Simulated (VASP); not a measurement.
Write the native input for VASP 6.6.1 that does the following.

* Task: single point
* Functional: PBE
* Potentials or basis: VASP PAW PBE potentials, release 64 (In_d, As)
* Cutoff: 400 eV
* k mesh: 8 × 4 × 3
* Occupations: gaussian, width 0.1 eV
* Spin: no spin polarisation
* Dipole correction: no
* Further INCAR settings: ALGO = Normal; EDIFF = 1e-06; NBANDS = 126

The structure of InAs (an interface model) lies in POSCAR:

```
InAs
1.0
    4.3743937328      0.0000000000      0.0000000000
    0.0000000000     10.7150325793      0.0000000000
    0.0000000000      0.0000000000     15.2768674937
In As
12 12
Direct
    0.0000000000     -0.0046003598      0.0019194396
    0.0000000000      0.3177671373      0.3387394743
    0.0000000000      0.6439490707      0.1600608202
    0.5000000000     -0.0227915756      0.2543293424
    0.5000000000      0.3168402607      0.0855946838
    0.5000000000      0.6590502876      0.4094105110
    0.5000000000      0.7727175960      0.7566058465
    0.5000000000      0.0988995294      0.5779271924
    0.5000000000      0.4212670265      0.9147472270
    0.0000000000      0.7576163791      0.5072561557
    0.0000000000      0.0998264060      0.8310719828
    0.0000000000      0.4394582423      0.6623373242
    0.5000000000      0.7287794562      0.2427656804
    0.5000000000      0.0662095480      0.0924909317
    0.5000000000      0.4079464162      0.4200853325
    0.0000000000      0.7387175975     -0.0056677448
    0.0000000000      0.0660233474      0.3394222618
    0.0000000000      0.3952207942      0.1733293240
    1.0000000000      1.0087202505      0.4965813341
    1.0000000000      0.3504571187      0.8241757350
    0.0000000000      0.6878872105      0.6739009863
    0.5000000000      0.0214458724      0.7433373427
    0.5000000000      0.3506433193      0.5772444048
    0.5000000000      0.6779490691      0.9223344115
```

The input as run:

INCAR

```
PREC     = Accurate       # precision mode
ENCUT    = 400            # plane-wave cutoff, eV
EDIFF    = 1E-6           # SCF threshold, eV
ISMEAR   = 0              # smearing method
SIGMA    = 0.1            # smearing width, eV
LREAL    = F              # projectors in reciprocal space
LASPH    = T              # aspherical terms in the spheres
NELM     = 120            # most SCF steps
ALGO     = Normal         # electronic algorithm
ISIF     = 2              # what is computed and relaxed
LWAVE    = F              # write WAVECAR
LCHARG   = F              # write CHGCAR
GGA      = PE             # functional
NBANDS   = 126            # bands
GGA_COMPAT= F            
KPAR     = 4
```

KPOINTS

```
regular mesh
0
Gamma
  8 4 3
```

Potentials or basis: VASP PAW PBE potentials, release 64 (In_d, As).

Command:

```sh
$ cat potpaw_PBE.64/In_d/POTCAR potpaw_PBE.64/As/POTCAR > POTCAR
$ mpirun -np 4 vasp_std > vasp.out
```

Results of the run:

```json
{"Pressure": "0.3 GPa", "Largest force": "0.027 eV/Å", "Band gap on the k mesh": "0.05 eV (least direct gap 0.10 eV)"}
```

Caveat: the smearing spreads over this small gap; semilocal functionals underestimate gaps, and a narrow one can read as zero; spin-orbit coupling is left out, which moves the levels of the heavy elements.

Run time: 8.9 min on 4 MPI ranks on Intel(R) Xeon(R) 6975P-C (Granite Rapids), with other jobs on the host, peak memory 1.5 GiB a rank.
